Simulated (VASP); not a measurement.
# ThB (Cmcm) in VASP: further runs, part 2 of 2

VASP 6.6.1. Earlier steps stand in the parts before.

### 3 Single point, PBEsol

This run uses another cell than the first one, of 23.52 Å³/atom.

Input file INCAR:

```
SYSTEM = ThB
PREC     = Accurate       ! precision mode
ENCUT    = 520            ! plane-wave cutoff, eV
EDIFF    = 1E-7           ! SCF threshold, eV
ISMEAR   = 0              ! smearing method
SIGMA    = 0.05           ! smearing width, eV
LREAL    = .False.        ! projectors in reciprocal space
LASPH    = .True.         ! aspherical terms in the spheres
NELM     = 100            ! most SCF steps
ALGO     = Normal         ! electronic algorithm
ISIF     = 2              ! what is computed and relaxed
LWAVE    = .False.        ! write WAVECAR
LCHARG   = .False.        ! write CHGCAR
GGA      = PS             ! functional
NBANDS   = 23             ! bands
```

Input file KPOINTS:

```
Automatic mesh
0
Gamma
  6 6 6
  0 0 0
```

Input file POSCAR:

```
ThB
1.0
    2.0826060713     -5.5033610173      0.0000000000
    2.0826060713      5.5033610173      0.0000000000
    0.0000000000      0.0000000000      4.1042346230
Th B
2 2
Direct
    0.8547500000      0.1452500000      0.2500000000
    0.1452500000      0.8547500000      0.7500000000
    0.5640000000      0.4360000000      0.2500000000
    0.4360000000      0.5640000000      0.7500000000
```

Potentials or basis: VASP PAW PBE potentials, release 64 (Th, B).

Command:

```sh
cat potpaw_PBE.64/Th/POTCAR potpaw_PBE.64/B/POTCAR > POTCAR
mpirun -np 1 vasp_std > vasp.out
```

OUTCAR:

```text
SYSTEM = ThB
   PREC = Accurate
   ENCUT = 520
   EDIFF = 1E-7
   ISMEAR = 0
   LREAL = .False.
   LASPH = .True.
   NELM = 100
   ISIF = 2
   GGA = PS

 ion  position               nearest neighbor table
   1  0.855  0.145  0.250-   2 3.72   2 3.72   2 3.72   2 3.72   2 3.80   2 3.80
   2  0.145  0.855  0.750-   1 3.72   1 3.72   1 3.72   1 3.72   1 3.80   1 3.80
   3  0.564  0.436  0.250-
   4  0.436  0.564  0.750-

  LATTYP: Found a base centered orthorhombic cell.
 ALAT       =     4.1652121426
 B/A-ratio  =     2.6425357600
 C/A-ratio  =     0.9853602848

  Lattice vectors:

 A1 = (   2.0826060713,  -5.5033610173,   0.0000000000)
 A2 = (   2.0826060713,   5.5033610173,   0.0000000000)
 A3 = (   0.0000000000,   0.0000000000,   4.1042346230)

Analysis of symmetry for initial positions (statically):
=====================================================================
 Subroutine PRICEL returns:
 Original cell was already a primitive cell.

 Routine SETGRP: Setting up the symmetry group for a
 base centered orthorhombic supercell.

 Subroutine GETGRP returns: Found  8 space group operations
 (whereof  4 operations were pure point group operations)
 out of a pool of  8 trial point group operations.

The static configuration has the point symmetry C_2h.
 The point group associated with its full space group is D_2h.

Analysis of symmetry for dynamics (positions and initial velocities):
=====================================================================
 Subroutine PRICEL returns:
 Original cell was already a primitive cell.

 Routine SETGRP: Setting up the symmetry group for a
 base centered orthorhombic supercell.

 Subroutine GETGRP returns: Found  8 space group operations
 (whereof  4 operations were pure point group operations)
 out of a pool of  8 trial point group operations.

The dynamic configuration has the point symmetry C_2h.
 The point group associated with its full space group is D_2h.

 Subroutine INISYM returns: Found  8 space group operations
 (whereof  4 operations are pure point group operations),
 and found     1 'primitive' translations

----------------------------------------------------------------------------------------

                                     Primitive cell

  volume of cell :      94.0800

  direct lattice vectors                    reciprocal lattice vectors
     2.082606071 -5.503361017  0.000000000     0.240083810 -0.090853571  0.000000000
     2.082606071  5.503361017  0.000000000     0.240083810  0.090853571  0.000000000
     0.000000000  0.000000000  4.104234623     0.000000000  0.000000000  0.243650788

  length of vectors
     5.884235765  5.884235765  4.104234623     0.256699449  0.256699449  0.243650788

  position of ions in fractional coordinates (direct lattice)
     0.854750000  0.145250000  0.250000000
     0.145250000  0.854750000  0.750000000
     0.564000000  0.436000000  0.250000000
     0.436000000  0.564000000  0.750000000

  ion indices of the primitive-cell ions
   primitive index   ion index
                 1           1
                 2           2
                 3           3
                 4           4

----------------------------------------------------------------------------------------

 KPOINTS: Automatic mesh

Automatic generation of k-mesh.
 Grid dimensions read from file:
 generate k-points for:    6    6    6

 Generating k-lattice:

  Cartesian coordinates                     Fractional coordinates (reciprocal lattice)
     0.040013968 -0.015142262  0.000000000     0.166666667 -0.000000000  0.000000000
     0.040013968  0.015142262  0.000000000    -0.000000000  0.166666667  0.000000000
     0.000000000  0.000000000  0.040608465     0.000000000  0.000000000  0.166666667

  Length of vectors
     0.042783241  0.042783241  0.040608465

  Shift w.r.t. Gamma in fractional coordinates (k-lattice)
     0.000000000  0.000000000  0.000000000

 Subroutine IBZKPT returns following result:
 ===========================================

 Found     52 irreducible k-points:

 Following reciprocal coordinates:
            Coordinates               Weight
  0.000000  0.000000  0.000000      1.000000
  0.166667  0.000000  0.000000      4.000000
  0.333333 -0.000000  0.000000      4.000000
  0.500000 -0.000000  0.000000      2.000000
  0.166667  0.166667  0.000000      2.000000
  0.333333  0.166667  0.000000      4.000000
[... 16 lines left out ...]
  0.333333  0.333333  0.166667      4.000000
  0.500000  0.333333  0.166667      8.000000
 [... further k-points ...]
   k-points           NKPTS =     52   k-points in BZ     NKDIM =     52   number of bands    NBANDS=     23
   number of dos      NEDOS =    301   number of ions     NIONS =      4
   total plane-waves  NPLWV =  73728
   dimension x,y,z NGX =    48 NGY =   48 NGZ =   32
   dimension x,y,z NGXF=    96 NGYF=   96 NGZF=   64
   ions per type =               2   2
   NGX,Y,Z   is equivalent  to a cutoff of  13.56, 13.56, 12.96 a.u.
   NGXF,Y,Z  is equivalent  to a cutoff of  27.12, 27.12, 25.92 a.u.
 SYSTEM =  ThB
   PREC   = accura    normal or accurate (medium, high low for compatibility)
   ISTART =      0    job   : 0-new  1-cont  2-samecut
   ICHARG =      2    charge: 1-file 2-atom 10-const
   ISPIN  =      1    spin polarized calculation?
   LNONCOLLINEAR =      F non collinear calculations
   LSORBIT =      F    spin-orbit coupling
   LASPH  =      T    aspherical Exc in radial PAW
   ENCUT  =  520.0 eV  38.22 Ry    6.18 a.u.  10.94 10.94  7.63*2*pi/ulx,y,z
   NELM   =    100;   NELMIN=  2; NELMDL= -5     # of ELM steps
   EDIFF  = 0.1E-06   stopping-criterion for ELM
   LREAL  =      F    real-space projection
   EDIFFG = 0.1E-05   stopping-criterion for IOM
   NSW    =      0    number of steps for IOM
   IBRION =     -1    ionic relax: 0-MD 1-quasi-New 2-CG
   NFREE  =      0    steps in history (QN), initial steepest desc. (CG)
   ISIF   =      2    stress and relaxation
   ISYM   =      2    0-nonsym 1-usesym 2-fastsym
   POTIM  = 0.5000    time-step for ionic-motion
   TEBEG  =    0.0;   TEEND  =   0.0 temperature during run
   PSTRESS=    0.0 pullay stress
   NELECT =      30.0000    total number of electrons
   NUPDOWN=      -1.0000    fix difference up-down
   EMIN   =  10.00;   EMAX   =-10.00  energy-range for DOS
   EFERMI =   0.00;   METHOD = LEGACY
   ISMEAR =     0;   SIGMA  =   0.05  broadening in eV -4-tet -1-fermi 0-gaus
   EFERMI_NEDOS =   21; number of points for ismear=-14 and -15
   IALGO  =     38    algorithm
   IMIX   =      4    mixing-type and parameters
     AMIX     =   0.40;   BMIX     =  1.00
     AMIX_MAG =   1.60;   BMIX_MAG =  1.00
  volume/ion in A,a.u.               =      23.52       158.72
  Fermi-wavevector in a.u.,A,eV,Ry     =   1.118449  2.113562 17.019908  1.250928
  Thomas-Fermi vector in A             =   2.255080
   LORBIT       =      0    0 simple, 1 ext, 2 COOP (PROOUT), +10 PAW based schemes
   GGA     = PS    functional components
   LHFCALC =     F    Hartree Fock is set to
   AEXX    =    0.0000 exact exchange contribution
   IVDW    =     0    specifies the selected vdW correction
   LEPSILON=     F    determine dielectric tensor
   LRPA    =     F    only Hartree local field effects (RPA)
 non-spin polarized calculation
 Gauss-broadening in eV      SIGMA  =   0.05
  energy-cutoff  :      520.00
  volume of cell :       94.08
 maximum number of plane-waves:      2550
 NGX is ok and might be reduce to    48
   NGX = 21   NGY = 21   NGZ = 15

 number of electron      30.0000003 magnetization

 Free energy of the ion-electron system (eV)
  ---------------------------------------------------
  ext. energy  EPLUGINS =         0.00000000
  ---------------------------------------------------
  free energy    TOTEN  =       -28.76942259 eV

  energy without entropy =      -28.76602702  energy(sigma->0) =      -28.76772481

 E-fermi :   5.6017     XC(G=0): -10.4946

 val. band max:        5.5858360802   @ k =  -0.3333   0.3333   0.3333
 cond. band min:       5.6205293611   @ k =   0.1667   0.1667   0.0000
 fundamental gap:      0.0346932809
 Fermi energy:         5.6017074668

 k-point     1 :       0.0000    0.0000    0.0000
  band No.  band energies     occupation
      1     -34.0808      2.00000
      2     -33.9571      2.00000
      3     -12.4217      2.00000
      4     -11.9150      2.00000
      5     -11.8657      2.00000
      6     -11.5464      2.00000
[... 613 lines left out ...]
     22       7.4055      0.00000
     23       8.0240      0.00000

 [... further k-points ...]
[... 5 lines left out ...]
  --------------------------------------------------------------------------------------
  -------------------------------------------------------------------------------------
  Total      -10.4607267    -10.2591535    -13.8923511      0.0000000     -0.0000000      0.0000000
  in kB     -178.1456113   -174.7128308   -236.5859906      0.0000000     -0.0000000      0.0000000
  external PRESSURE =    -196.4814776 kB  Pullay stress =       0.0000000 kB

 VOLUME and BASIS-vectors are now :
 -----------------------------------------------------------------------------
  energy-cutoff  :      520.00
  volume of cell :       94.08
      direct lattice vectors                 reciprocal lattice vectors
     2.082606071 -5.503361017  0.000000000     0.240083810 -0.090853571  0.000000000
     2.082606071  5.503361017  0.000000000     0.240083810  0.090853571  0.000000000
     0.000000000  0.000000000  4.104234623     0.000000000  0.000000000  0.243650788

 POSITION                                       TOTAL-FORCE (eV/Angst)
 -----------------------------------------------------------------------------------
      2.08261     -3.90463      1.02606         0.000000     -1.263905      0.000000
      2.08261      3.90463      3.07818         0.000000      1.263905     -0.000000
      2.08261     -0.70443      1.02606         0.000000      0.257214     -0.000000
      2.08261      0.70443      3.07818         0.000000     -0.257214     -0.000000
 -----------------------------------------------------------------------------------
    total drift:                               -0.000000     -0.000000     -0.000000

  FREE ENERGIE OF THE ION-ELECTRON SYSTEM (eV)
  ---------------------------------------------------
  free  energy   TOTEN  =       -28.7694225919 eV

  energy  without entropy=      -28.7660270183  energy(sigma->0) =      -28.76772481
```

Wall time 2.5 min (1 thread of Intel Xeon Platinum 8488C (Sapphire Rapids), shared host); peak memory 0.33 GiB.

Results:

```
Free energy            : -28.7694 eV
Pressure               : -19.6 GPa
Largest force          : 1.264 eV/Å
Band gap on the k mesh : zero (bands 15 and 16 overlap by 1.04 eV)
```

Forces in eV/Å, atoms in the order of the input:
```
Th   0.000 -1.264  0.000
Th   0.000  1.264  0.000
B    0.000  0.257  0.000
B    0.000 -0.257  0.000
```

Levels at points of the mesh, in eV from the Fermi level:
```tsv
k point	band 12	band 13	band 14	band 15	band 16	band 17	band 18	band 19
(0.00, 0.00, 0.00)	-1.47	-1.14	-1.09	0.69	0.87	0.90	0.91	1.19
(0.50, 0.00, 0.00)	-2.19	-1.96	-1.10	0.08	0.59	0.94	1.34	1.40
(0.50, 0.50, 0.00)	-1.36	-1.35	-0.99	-0.98	0.62	1.31	1.34	1.39
(0.00, 0.00, 0.50)	-2.22	-1.39	-1.39	-0.16	-0.16	1.47	1.47	1.62
(0.50, 0.00, 0.50)	-2.14	-0.97	-0.97	0.47	0.47	1.67	1.67	1.94
(0.50, 0.50, 0.50)	-2.45	-0.86	-0.86	-0.06	-0.06	0.56	0.56	1.03
```

Caveat: the stress differs along the axes, from -24 to -17 GPa; the PAW data sets were made with another functional, which shifts forces and pressure a little; spin-orbit coupling is left out, which moves the levels of the heavy elements.

The gap in the log of VASP goes by the Fermi energy; the results here count the filled bands.